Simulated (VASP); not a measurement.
**HfSeS: single point with PBE+D3(BJ)**

The system is HfSeS, a slab with vacuum.

```
Hf S Se
1.0
     3.72000    0.00000    0.00000
    -1.86000    3.22161    0.00000
     0.00000    0.00000   32.00000
Hf S Se
1 1 1
Direct
  0.00000 0.00000 0.50260
  0.33333 0.66667 0.55220
  0.33333 0.66667 0.44539
```

- Program: VASP 6.6.1
- Task: single point
- Functional: PBE
- Dispersion: D3(BJ)
- Potentials or basis: VASP PAW PBE potentials, release 64 (Hf_pv, S, Se)
- Cutoff: 400 eV
- k mesh: 9 × 9 × 1
- Occupations: gaussian, width 0.02 eV
- Spin: no spin polarisation
- Dipole correction: yes
- Further INCAR settings: ALGO = Normal; EDIFF = 1e-06; NBANDS = 18; NELMDL = -8

| Item | Value |
| --- | --- |
| Largest force | 1.524 eV/Å |
| Band gap on the k mesh | 0.92 eV (least direct gap 1.27 eV) |
| Dispersion energy per atom | -0.224 eV |

Forces in eV/Å, atoms in the order of the input:
```
Hf   0.000  0.000 -0.039
S    0.000  0.000 -1.485
Se   0.000  0.000  1.524
```

Levels at points of the mesh, in eV from the valence-band top:
```csv
k point,band 8,band 9,band 10,band 11,band 12,band 13,band 14,band 15
"(0.00, 0.00, 0.00)",-1.40,-0.52,0.00,0.00,2.27,3.61,3.61,3.78
```

Run time: 82 s on 1 thread of Intel(R) Xeon(R) Processor (Emerald Rapids) (shared host), peak memory 0.35 GiB.

Caveat: spin-orbit coupling is left out, which moves the levels of the heavy elements.
